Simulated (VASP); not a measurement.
A run of VASP 6.6.1:

INCAR

```
SYSTEM = AlP
  PREC = Accurate
  ENCUT = 500
  EDIFF = 1E-6
  ISMEAR = -1
  SIGMA = 0.05
  LREAL = .False.
  LASPH = .True.
  NELM = 120
  ALGO = Normal
  ISIF = 2
  LWAVE = .False.
  LCHARG = .True.
  GGA = PE
  LELF = .True.
  LVHAR = .True.
  NBANDS = 11
  GGA_COMPAT = .False.
```

KPOINTS

```
regular mesh
0
Gamma
  8 8 8
  0 0 0
```

Contents of POSCAR:

```
AlP
1.0
    0.0000000000      2.6886644034      2.6886644034
    2.6886644034      0.0000000000      2.6886644034
    2.6886644034      2.6886644034      0.0000000000
P Al
1 1
Direct
    0.7500000000      0.7500000000      0.7500000000
    0.0000000000      0.0000000000      0.0000000000
```

Potentials or basis: VASP PAW PBE potentials, release 64 (P, Al).

Launch:

```bash
$ cat potpaw_PBE.64/P/POTCAR potpaw_PBE.64/Al/POTCAR > POTCAR
$ mpirun -np 1 vasp_std > vasp.out
```

Hardware: 1 thread of Intel(R) Xeon(R) Platinum 8375C CPU @ 2.90GHz (Ice Lake) (shared host).

Q: Estimate the wall time of this run.

A: Run time: 8.9 s on 1 thread of Intel(R) Xeon(R) Platinum 8375C CPU @ 2.90GHz (Ice Lake) (shared host), peak memory 0.15 GiB. Counts: scf iterations 12, k points 29.
